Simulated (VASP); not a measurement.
**SiNi2: single point with r2SCAN**

Crystal: SiNi2.

```
Si Ni
1.0
     4.10172    0.00000    0.00000
    -2.05086    3.55219    0.00000
     0.00000    0.00000    5.22242
Si Ni
2 4
Direct
  0.33333 0.66667 0.75000
  0.66667 0.33333 0.25000
  0.00000 0.00000 0.00000
  0.00000 0.00000 0.50000
  0.33333 0.66667 0.25000
  0.66667 0.33333 0.75000
```

This cell differs from its parent crystal: equal strain along all axes, cell held: +6.0 %.

```json
{"Program": "VASP 6.6.1", "Task": "single point", "Functional": "r2SCAN", "Potentials or basis": "VASP PAW PBE potentials, release 64 (Si, Ni)", "Cutoff": "520 eV", "k mesh": "12 × 12 × 8", "Occupations": "gaussian, width 0.1 eV", "Spin": "no spin polarisation"}
```

| Quantity | Value |
| --- | --- |
| Pressure | -26.0 GPa |
| Band gap on the k mesh | zero (bands 24 and 25 overlap by 2.88 eV) |

Stress tensor (GPa, compression positive):
```
-27.59   0.00   0.00
  0.00 -27.59   0.00
  0.00   0.00 -22.89
```

Levels at points of the mesh, in eV from the Fermi level:
```tsv
k point	band 22	band 23	band 24	band 25	band 26	band 27
(0.00, 0.00, 0.00)	-0.53	0.07	2.32	2.48	2.48	2.63
(0.50, 0.00, 0.00)	-1.01	-0.86	-0.57	-0.50	0.78	1.60
(0.00, 0.00, 0.50)	-1.04	1.69	1.69	2.95	2.95	2.95
(0.50, 0.00, 0.50)	-1.04	-0.77	-0.77	0.83	0.83	2.47
```

It took 8.5 min on 1 thread of AMD EPYC 9R45 96-Core Processor (Zen 5), on a shared host, peak memory 0.3 GiB.

Caveat: the cell differs from its parent crystal (equal strain along all axes, cell held: +6.0 %); the cell stands under tension; the PAW data sets were made with another functional, which shifts forces and pressure a little. Spin polarisation is off, so any magnetic state and its effect on volume and gap are missing.
